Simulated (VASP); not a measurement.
A run of VASP 6.6.1 is set up as follows.

INCAR

```
SYSTEM = ZnO2
PREC = Accurate
ENCUT = 600
EDIFF = 1E-6
ISMEAR = 0
SIGMA = 0.05
LREAL = .False.
LASPH = .True.
NELM = 120
ALGO = Normal
ISIF = 2
LWAVE = .False.
LCHARG = .True.
GGA = PS
LELF = .True.
LVHAR = .True.
NBANDS = 60
GGA_COMPAT = .False.
```

File KPOINTS:

```
Automatic mesh
0
Gamma
  6 6 6
  0 0 0
```

The input POSCAR:

```
ZnO2
1.0
    4.8068588201      0.2998653021      0.2998653021
    0.2998653021      4.8068588201      0.2998653021
    0.2998653021      0.2998653021      4.8068588201
Zn O
4 8
Direct
    0.0000000000      0.5000000000      0.5000000000
    0.5000000000      0.5000000000      0.0000000000
    0.5000000000      0.0000000000      0.5000000000
    0.0000000000      0.0000000000      0.0000000000
    0.4124604578      0.0875395422      0.9124604578
    0.0875395422      0.9124604578      0.4124604578
    0.9124604578      0.4124604578      0.0875395422
    0.5875395422      0.5875395422      0.5875395422
    0.4124604578      0.4124604578      0.4124604578
    0.0875395422      0.5875395422      0.9124604578
    0.9124604578      0.0875395422      0.5875395422
    0.5875395422      0.9124604578      0.0875395422
```

Potentials or basis: VASP PAW PBE potentials, release 64 (Zn, O).

Command:

```sh
$ cat potpaw_PBE.64/Zn/POTCAR potpaw_PBE.64/O/POTCAR > POTCAR
$ mpirun -np 1 vasp_std > vasp.out
```

(1) Estimate the band gap on the k mesh.

(2) What does it give for the largest force?

(3) Predict the pressure.

## Answers

(1) zero (bands 48 and 49 overlap by 0.19 eV).

(2) 2.145 eV/Å.

(3) 12.2 GPa.

Caveat: the cell stands under pressure; semilocal functionals underestimate gaps, and a narrow one can read as zero; the PAW data sets were made with another functional, which shifts forces and pressure a little.

Run time: the PBEsol single point behind this (12 atoms in its input) took 5.4 min of wall time on one MPI rank of virtual AMD Turin. The host was shared with other jobs, which can slow a run.
